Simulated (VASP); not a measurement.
A run of VASP 6.6.1 is set up as follows.

File INCAR:

```
SYSTEM = WS2
PREC = Accurate
ENCUT = 600
EDIFF = 1E-6
ISMEAR = -1
SIGMA = 0.02
LREAL = .False.
LASPH = .True.
NELM = 100
ALGO = Normal
ISIF = 3
LWAVE = .False.
LCHARG = .False.
GGA = PE
IBRION = 2
NSW = 80
EDIFFG = -0.005
```

The input KPOINTS:

```
Automatic mesh
0
Gamma
  4 4 6
  0 0 0
```

File POSCAR:

```
WS2
1.0
    6.6072136200      0.0000000000      0.0000000000
    0.0000000000      6.6072136200      0.0000000000
    0.0000000000      0.0000000000      4.3607609892
W S
2 4
Direct
    0.0000000000      0.0000000000      0.0000000000
    0.5000000000      0.5000000000      0.5000000000
    0.3050000000      0.3050000000      0.0000000000
    0.1950000000      0.8050000000      0.5000000000
    0.8050000000      0.1950000000      0.5000000000
    0.6950000000      0.6950000000      0.0000000000
```

Potentials or basis: VASP PAW PBE potentials, release 64 (W_sv, S).

Command:

```bash
$ cat potpaw_PBE.64/W_sv/POTCAR potpaw_PBE.64/S/POTCAR > POTCAR
$ mpirun -np 1 vasp_std > vasp.out
```

**Question.** Predict the band gap on the k mesh.

**Answer.** Zero (bands 26 and 27 overlap by 0.99 eV).

**Question.** Estimate the relaxed cell.

**Answer.** a = 5.877 Å, b = 5.877 Å, c = 3.229 Å, α = 90.00°, β = 90.00°, γ = 90.00°.

**Question.** Predict the relaxed volume.

**Answer.** 18.59 Å³/atom.

Final structure:
```yaml
crystal:
  lattice:
    - [5.87685, 0.00000, 0.00000]
    - [0.00000, 5.87685, 0.00000]
    - [0.00000, 0.00000, 3.22939]
  atoms:
    - { symbol: W, position: [0.00000, 0.00000, 0.00000] }
    - { symbol: W, position: [0.50000, 0.50000, 0.50000] }
    - { symbol: S, position: [0.28622, 0.28622, 0.00000] }
    - { symbol: S, position: [0.21378, 0.78622, 0.50000] }
    - { symbol: S, position: [0.78622, 0.21378, 0.50000] }
    - { symbol: S, position: [0.71378, 0.71378, 0.00000] }
```

Caveat: the volume moved by over 15 % at a fixed basis, so the end points are rough; the structure was generated, so it needn't be the stable form of WS2; spin-orbit coupling is left out, which moves the levels of the heavy elements.

The PBE cell relaxation behind this (6 atoms in its input) took 17 min on one MPI rank of AMD EPYC 9R45 (Zen 5). The host was shared, so the time is rough.
